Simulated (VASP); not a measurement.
Here is a VASP 6.6.1 calculation.

File INCAR:

```
ALGO = Normal
DIPOL = 0.5 0.5 0.500
EDIFF = 1E-6
ENCUT = 400
GGA = PE
GGA_COMPAT = F
IDIPOL = 3
ISIF = 2
ISMEAR = 0
IVDW = 12
LASPH = T
LCHARG = F
LDIPOL = T
LREAL = F
LWAVE = F
NBANDS = 16
NELM = 120
NELMDL = -8
PREC = Accurate
SIGMA = 0.02
```

KPOINTS

```
k-points
0
Gamma
  9 9 1
```

File POSCAR:

```
GaAs
1.0
    3.7730000000      0.0000000000      0.0000000000
   -1.8865000000      3.2675138485      0.0000000000
    0.0000000000      0.0000000000     28.0000000000
Ga As
1 1
Direct
    0.3333333333      0.6666666667      0.5101964286
    0.6666666667      0.3333333333      0.4898035714
```

Potentials or basis: VASP PAW PBE potentials, release 64 (Ga_d, As).

Command:

```sh
$ cat potpaw_PBE.64/Ga_d/POTCAR potpaw_PBE.64/As/POTCAR > POTCAR
$ mpirun -np 1 vasp_std > vasp.out
```

(1) Predict the dispersion energy per atom.

(2) Estimate the largest force.

(3) Predict the band gap on the k mesh.

Answers

(1) -0.153 eV.

(2) 0.702 eV/Å.

(3) 1.66 eV (least direct gap 1.95 eV).

Cost: the PBE+D3(BJ) single point behind this (2 atoms in its input) took 53 s (wall time) on one MPI rank of Intel Xeon 8481C. The host was shared with other jobs, which can slow a run.
